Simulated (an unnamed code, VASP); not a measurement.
TlS2: VASP beside the unnamed code

INCAR

```
SYSTEM = TlS2
ALGO = Normal
EDIFF = 1E-6
EDIFFG = -0.04
ENCUT = 600
GGA = PE
IBRION = 2
ISIF = 3
ISMEAR = 0
LASPH = .True.
LCHARG = .False.
LREAL = .False.
LWAVE = .False.
NELM = 100
NSW = 90
PREC = Accurate
SIGMA = 0.1
```

Contents of KPOINTS:

```
k-points
0
Gamma
  6 6 4
  0 0 0
```

Contents of POSCAR:

```
TlS2
1.0
    3.3271732300      0.0000000000      0.0000000000
    0.0000000000      3.3271732300      0.0000000000
    0.0000000000      0.0000000000      3.9962380200
Tl S
1 2
Direct
    0.5000000000      0.5000000000      0.5000000000
    0.0000000000      0.5000000000      0.0000000000
    0.5000000000      0.0000000000      0.0000000000
```

Input for the unnamed code:

```yaml
crystal:
  lattice:
    - [3.32717323, 0.0, 0.0]
    - [0.0, 3.32717323, 0.0]
    - [0.0, 0.0, 3.99623802]
  atoms:
    - { symbol: Tl, position: [0.5, 0.5, 0.5] }
    - { symbol: S, position: [0.0, 0.5, 0.0] }
    - { symbol: S, position: [0.5, 0.0, 0.0] }
basis:
  ecutwfc: 420
kpoints:
  mp_grid: { grid: [6, 6, 4] }
hamiltonian:
  xc: pbe
scf:
  occupations: { method: gaussian, width: 0.1 }
  lower_state_search: "off"
output:
  forces: true
  stress: true
  eigenvalues: true
relax:
  adjacent_minimum: "off"
  f_tol: 0.04
  max_steps: 70
  cell: { stress_tol: 0.4 }
```

Alike in both runs: task relaxation of cell and atoms; functional PBE; k mesh 6 × 6 × 4; occupations gaussian, width 0.1 eV; no spin polarisation.

```csv
,VASP,unnamed code
version,VASP 6.6.1,unnamed code
potentials or method,"VASP PAW PBE potentials, release 64 (Tl_d, S), cutoff 600 eV","scalar-relativistic, plane waves, PAW"
valence electrons in the cell,25,25
```

```csv
,VASP,unnamed code,unnamed code less VASP
"gap on the k mesh at the Fermi level, each at its own relaxed structure (eV)",none,none,-
relaxed volume (Å³/atom),24.06,24.21,+0.157
relaxed length of the cell vector where the two differ most in proportion (Å),5.502,5.515,+0.0126
```

A gap of «none» marks a metal or a gap that the smearing closes.

The k mesh is coarse, so the values compare programs but aren't converged. Spin-orbit coupling is off throughout. Noted on VASP's run: the volume moved by over 15 %.

Run times:

|  | VASP | unnamed code |
| --- | --- | --- |
| wall time | not given | 40 s |
| run on | 1 core | 1 thread |
| processor | Intel Xeon 6975P-C (Granite Rapids) | Arm Neoverse N1 |
| launch command | `mpirun -np 1 vasp_std > vasp.out` | `dft run input.yaml --threads 1 --pin off --max-ram 2560MiB --backend cpu --events-out ev --progress --plain --runs-dir out` |

Each run was timed once on a host shared with other jobs, which can slow it. The unnamed code's time covers its whole relaxation, of 12 steps. The unnamed code was a development build.
